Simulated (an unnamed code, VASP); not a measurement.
Two plane-wave programs on CsRh2

Contents of INCAR:

```
SYSTEM = CsRh2
  PREC = Accurate
  ENCUT = 520
  EDIFF = 1E-6
  ISMEAR = 0
  SIGMA = 0.1
  LREAL = .False.
  LASPH = .True.
  NELM = 60
  ALGO = Normal
  ISIF = 2
  LWAVE = .False.
  LCHARG = .False.
  GGA = PE
  NBANDS = 26
```

File KPOINTS:

```
Automatic mesh
0
Gamma
  4 4 6
  0 0 0
```

Contents of POSCAR:

```
CsRh2
1.0
    3.2827061700     -3.7449044400      0.0000000000
    3.2827061700      3.7449044400      0.0000000000
    0.0000000000      0.0000000000      3.3510947000
Cs Rh
1 2
Direct
    0.5000000000      0.5000000000      0.0000000000
    0.0000000000      0.5000000000      0.0000000000
    0.5000000000      0.0000000000      0.0000000000
```

Input for the unnamed code:

```yaml
crystal:
  lattice:
    - [3.28270617, -3.74490444, 0.0]
    - [3.28270617, 3.74490444, 0.0]
    - [0.0, 0.0, 3.3510947]
  atoms:
    - { symbol: Cs, position: [0.5, 0.5, 0.0] }
    - { symbol: Rh, position: [0.0, 0.5, 0.0] }
    - { symbol: Rh, position: [0.5, 0.0, 0.0] }
basis:
  ecutwfc: 420
kpoints:
  mp_grid: { grid: [4, 4, 6] }
hamiltonian:
  xc: pbe
scf:
  occupations: { method: gaussian, width: 0.1 }
  lower_state_search: "off"
output:
  forces: true
  stress: true
  eigenvalues: true
```

Alike in both runs: task single point; functional PBE; k mesh 4 × 4 × 6; occupations gaussian, width 0.1 eV; no spin polarisation.

```csv
,VASP,unnamed code
version,VASP 6.6.1,unnamed code
potentials or method,"VASP PAW PBE potentials, release 64 (Cs_sv, Rh_pv)","scalar-relativistic, plane waves, PAW"
plane-wave cutoff (eV),520,420
valence electrons in the cell,39,43
```

|  | VASP | unnamed code | unnamed code less VASP |
| --- | --- | --- | --- |
| gap on the k mesh at the Fermi level (eV) | none | none | - |
| pressure (GPa) | 4.4 | 1.7 | -2.65 |
| traceless stress, the component that is largest in VASP (GPa) | 9.10 | 7.30 | -1.801 |

A gap of «none» marks a metal or a gap that the smearing closes. VASP's potentials hold 39 valence electrons a cell and the unnamed code's 43, so a difference there can come from the potentials and not from the codes.

Neither program's run includes spin-orbit coupling.

Time and hardware:

- unnamed code: 2.9 s of wall time on 1 thread of an Intel Xeon Platinum 8375C (Ice Lake), started by `dft run input.yaml --threads 1 --pin off --max-ram 2560MiB --backend cpu --events-out ev --progress --plain --runs-dir out`.

Each run was timed once on a shared host, so it is rough. A run may also have computed things that aren't shown. The unnamed code was a development build. These times show the scale of the cost.
